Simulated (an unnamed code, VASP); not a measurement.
One calculation of Pt, two programs

The input INCAR:

```
SYSTEM = Pt
PREC = Accurate ; ENCUT = 600
EDIFF = 1E-6 ; ISMEAR = 0
SIGMA = 0.1 ; LREAL = .FALSE.
LASPH = .TRUE. ; NELM = 80
ALGO = Fast ; ISIF = 3
LWAVE = .FALSE. ; LCHARG = .FALSE.
GGA = CA ; IBRION = 2
NSW = 100 ; EDIFFG = -0.005
```

The input KPOINTS:

```
regular mesh
0
G
  18 18 18
  0 0 0
```

POSCAR

```
Pt
1.0
    0.0000000000      1.9579000000      1.9579000000
    1.9579000000      0.0000000000      1.9579000000
    1.9579000000      1.9579000000      0.0000000000
Pt
1
Direct
    0.0000000000      0.0000000000      0.0000000000
```

Input for the unnamed code:

```yaml
crystal:
  lattice:
    - [0.0, 1.9579, 1.9579]
    - [1.9579, 0.0, 1.9579]
    - [1.9579, 1.9579, 0.0]
  atoms:
    - { symbol: Pt, position: [0.0, 0.0, 0.0] }
basis:
  ecutwfc: 420
kpoints:
  mp_grid: { grid: [18, 18, 18] }
hamiltonian:
  xc: lda
  pseudopotentials: { kind: paw, paw: { folder: soft_1 } }
scf:
  occupations: { method: gaussian, width: 0.1 }
output:
  forces: true
  stress: true
  eigenvalues: true
relax:
  adjacent_minimum: "off"
  f_tol: 0.005
  max_steps: 80
  cell: { stress_tol: 0.05 }
```

Alike in both runs: task relaxation of cell and atoms; functional LDA; k mesh 18 × 18 × 18; occupations gaussian, width 0.1 eV; no spin polarisation.

```csv
,VASP,unnamed code
version,VASP 6.6.1,unnamed code
potentials or method,"VASP PAW LDA potentials, release 64 (Pt), cutoff 600 eV","scalar-relativistic, plane waves, PAW"
valence electrons in the cell,10,18
```

VASP gave:

- gap on the k mesh at the Fermi level, each at its own relaxed structure (eV): none
- relaxed volume (Å³/atom): 14.80
- relaxed cell length with the largest relative difference (Å): 2.756

Task: Which values does the unnamed code return?

Result: gap on the k mesh at the Fermi level, each at its own relaxed structure (eV): none; relaxed volume (Å³/atom): 14.76; relaxed cell length with the largest relative difference (Å): 2.753.

LDA's correlation is that of Perdew and Zunger in VASP and of Perdew and Wang (1992) in the unnamed code. A gap of «none» marks a metal or a gap that the smearing closes. VASP's potentials hold 10 valence electrons a cell and the unnamed code's 18, so a difference there can come from the potentials and not from the codes.

Neither program's run includes spin-orbit coupling.

Run times:

|  | unnamed code | VASP |
| --- | --- | --- |
| wall time | 8.8 s | not given |
| run on | 1 thread | 1 core |
| processor | Intel Xeon Platinum 8488C (Sapphire Rapids) | Intel Xeon 8259CL |
| launch command | `dft run input.yaml --threads 1 --pin off --max-ram 3072MiB --backend cpu --events-out ev --progress --plain --runs-dir out` | `mpirun -np 1 vasp_std > vasp.out` |

Each run was timed once on a shared host, so it is rough. The unnamed code's time covers its whole relaxation, of 5 steps. The unnamed code was a development build.
